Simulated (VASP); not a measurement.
Input of a VASP 6.6.1 run:

Contents of POSCAR:

```
MoS2
1.0
    3.3112247093      0.0000000000      0.0000000000
   -1.6556123546      2.7573122269      0.0000000000
    0.0000000000      0.0000000000     30.5725179208
Mo S
1 2
Direct
    0.3319788006      0.6639576013      0.2943820337
    0.6673439330      0.3346878660      0.3445093119
    0.6673439330      0.3346878660      0.2442547555
```

File INCAR.step1:

```
SYSTEM = MoS2
PREC = Accurate
ENCUT = 520
ISMEAR = 0
SIGMA = 0.01
LREAL = .False.
LASPH = .True.
NELM = 80
LDIPOL = .True.
IDIPOL = 3
DIPOL = 0.5 0.5 0.294
NBANDS = 20
GGA = PE
ALGO = Normal
EDIFF = 1E-4
LWAVE = .True.
LCHARG = .False.
```

INCAR.step2

```
SYSTEM = MoS2
PREC = Accurate
ENCUT = 520
EDIFF = 1E-7
ISMEAR = 0
SIGMA = 0.01
LREAL = .False.
LASPH = .True.
NELM = 80
ALGO = Normal
ISIF = 2
LWAVE = .False.
LCHARG = .False.
LDIPOL = .True.
IDIPOL = 3
DIPOL = 0.5 0.5 0.294
METAGGA = R2SCAN
LMIXTAU = .True.
NBANDS = 20
ISTART = 1
```

KPOINTS

```
regular mesh
0
Gamma
  12 12 1
  0 0 0
```

Potentials or basis: VASP PAW PBE potentials, release 64 (Mo_sv, S).

Run with:

```bash
$ cat potpaw_PBE.64/Mo_sv/POTCAR potpaw_PBE.64/S/POTCAR > POTCAR
$ cp INCAR.step1 INCAR
$ mpirun -np 1 vasp_std > vasp.out
$ cp INCAR.step2 INCAR
$ mpirun -np 1 vasp_std > vasp.out
```

Task: What does it give for the band gap on the k mesh?

Result: 1.23 eV (least direct gap 1.55 eV).

Forces in eV/Å, atoms in the order of the input:
```
Mo   0.000  0.000  0.000
S    0.000  0.000  0.002
S    0.000  0.000 -0.002
```

Caveat: the cell differs from its parent crystal (uniaxial x strain +4.0%); the PAW data sets were made with another functional, which shifts forces and pressure a little.

A run of the r2SCAN single point behind this (3 atoms in its input) took 56 min (wall time) on one MPI rank of Intel Xeon Platinum 8259CL (Skylake/Cascade Lake). The host was shared with other jobs, which can slow a run.
